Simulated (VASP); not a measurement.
Runs of VASP 6.6.1 on Rh. The structure is that of space group P6_3/mmc (No. 194), or close to it. The cells are those of the table. This isn't the form of Rh at room conditions, which is fcc.

| task | level | potentials or basis | cell | k mesh | cutoff (eV) | grid for exact exchange (PRECFOCK) | share of exact exchange | screening parameter | gap on the mesh (eV) | pressure (GPa) |
| --- | --- | --- | --- | --- | --- | --- | --- | --- | --- | --- |
| single point | PBEsol | VASP PAW PBE potentials, release 64 (Rh_pv) | a = 2.657, b = 2.657, c = 4.297 Å, angles 90.0, 90.0, 120.0°, 2 atoms | 11 × 11 × 6 | 520 | - | - | - | none | 9.9 |
| single point | PBEsol | VASP PAW PBE potentials, release 64 (Rh_pv) | a = 2.632, b = 2.632, c = 4.260 Å, angles 90.0, 90.0, 120.0°, 2 atoms | 11 × 11 × 6 | 520 | - | - | - | none | 19.9 |
| single point | PBEsol | VASP PAW PBE potentials, release 64 (Rh_pv) | a = 2.686, b = 2.686, c = 4.339 Å, angles 90.0, 90.0, 120.0°, 2 atoms | 11 × 11 × 6 | 520 | - | - | - | none | -0.1 |
| relaxation of cell and atoms | PBEsol | VASP PAW PBE potentials, release 64 (Rh_pv) | relaxed to 10 GPa from a = 2.731, b = 2.731, c = 4.428 Å, angles 90.0, 90.0, 120.0°, 2 atoms | 11 × 11 × 6 | 600 | - | - | - | none | 10.0 |
| single point | PBE-based screened hybrid with 25 % exact exchange | VASP PAW PBE potentials, release 64 (Rh_sv_GW) | a = 2.722, b = 2.722, c = 4.231 Å, angles 90.0, 90.0, 120.0°, 2 atoms | 6 × 6 × 3 | 460 | Normal | 0.25 | 0.3 1/Å | none | (b) |
| single point | HSE06 | VASP PAW PBE potentials, release 64 (Rh_pv) | a = 2.749, b = 2.749, c = 4.458 Å, angles 90.0, 90.0, 120.0°, 2 atoms | 6 × 6 × 4 | 520 | Normal | 0.25 | 0.2079 1/Å | none | (a) |
| relaxation of cell and atoms | PBEsol | VASP PAW PBE potentials, release 64 (Rh_pv) | relaxed to 30 GPa from a = 2.731, b = 2.731, c = 4.428 Å, angles 90.0, 90.0, 120.0°, 2 atoms | 11 × 11 × 6 | 600 | - | - | - | none | 30.1 |
| single point | HSE06 | VASP PAW PBE potentials, release 64 (Rh_pv) | a = 2.731, b = 2.731, c = 4.428 Å, angles 90.0, 90.0, 120.0°, 2 atoms | 6 × 6 × 4 | 520 | Normal | 0.25 | 0.2079 1/Å | none | -13.9 |
| single point | PBE0 | VASP PAW PBE potentials, release 64 (Rh_pv) | a = 2.785, b = 2.785, c = 4.515 Å, angles 90.0, 90.0, 120.0°, 2 atoms | 6 × 6 × 4 | 520 | Normal | 0.25 | - | none | -25.1 |
| single point | PBEsol | VASP PAW PBE potentials, release 64 (Rh_pv) | a = 2.611, b = 2.611, c = 4.228 Å, angles 90.0, 90.0, 120.0°, 2 atoms | 11 × 11 × 6 | 520 | - | - | - | none | (c) |
| single point | HSE06 | VASP PAW PBE potentials, release 64 (Rh_pv) | a = 2.785, b = 2.785, c = 4.515 Å, angles 90.0, 90.0, 120.0°, 2 atoms | 6 × 6 × 4 | 520 | Normal | 0.25 | 0.2079 1/Å | none | -24.6 |
| relaxation of cell and atoms | PBEsol | VASP PAW PBE potentials, release 64 (Rh_pv) | relaxed from a = 2.731, b = 2.731, c = 4.428 Å, angles 90.0, 90.0, 120.0°, 2 atoms | 11 × 11 × 6 | 600 | - | - | - | none | 0.0 |

Alike in all rows: no spin polarisation; smearing fermi-dirac 0.05 eV.

Task: Fill in the values left out.

Result: (a) -17.9; (b) -3.4; (c) 29.9.

Caveats: some runs use coarse meshes; the PAW data sets were made with another functional, which shifts forces and pressure a little; the cell stands under pressure (at least some runs); the cell is relaxed towards a set pressure, so the run minimises the enthalpy, not the energy (at least some runs).

A k mesh can miss the band edges, and the runs leave out spin-orbit coupling on Rh.

A gap of «none» marks levels without a gap at the run's occupations.

The runs don't all hold the same shells in valence.

Run times: 12 timed runs behind this (inputs of 2 atoms) took 16 s to 2.7 h of wall time each (median 83 s), on one MPI rank of various AMD EPYC and Intel Xeon processors. Among them: PBEsol single point (4 runs), 16 to 22 s each; PBEsol cell relaxation (3 runs), 67 to 98 s each; HSE06 single point (3 runs), 75 min to 2.7 h each; PBE0 single point, 2.5 h. Launch command: `mpirun -np 1 vasp_std > vasp.out`. This isn't a like-for-like benchmark. The hosts were shared with other jobs, which can slow a run.
